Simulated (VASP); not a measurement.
A run of VASP 6.6.1 is set up as follows.

Contents of INCAR:

```
  PREC = Accurate
  ENCUT = 500
  EDIFF = 1E-6
  ISMEAR = -1
  SIGMA = 0.02
  LREAL = False
  LASPH = True
  NELM = 120
  ALGO = Normal
  ISIF = 2
  LWAVE = False
  LCHARG = True
  GGA = CA
  LELF = True
  LVHAR = True
  NBANDS = 21
  GGA_COMPAT = False
```

Contents of KPOINTS:

```
Automatic mesh
0
Gamma
  5 5 3
```

POSCAR

```
GeBr2
1.0
    3.8994510456      0.0000000000      0.0000000000
   -1.9497255228      3.3770236663      0.0000000000
    0.0000000000      0.0000000000      6.0736357305
Ge Br
1 2
Direct
    0.0000000000      0.0000000000      0.0000000000
    0.3333333333      0.6666666667      0.2617156066
    0.6666666667      0.3333333333      0.7382843934
```

Potentials or basis: VASP PAW LDA potentials, release 64 (Ge_d, Br).

Launch:

```bash
$ cat potpaw_LDA.64/Ge_d/POTCAR potpaw_LDA.64/Br/POTCAR > POTCAR
$ mpirun -np 1 vasp_std > vasp.out
```

Estimate the band gap on the k mesh.

2.02 eV (least direct gap 2.14 eV).

Predict the pressure.

0.8 GPa.

Forces on the atoms (eV/Å):
```
Ge   0.000  0.000  0.000
Br   0.000  0.000  0.106
Br   0.000  0.000 -0.106
```

A k mesh can miss the band edges.

The LDA single point behind this (3 atoms in its input) took 16 s of wall time on one MPI rank of Intel Xeon 8259CL. The host was shared, so the time is rough.
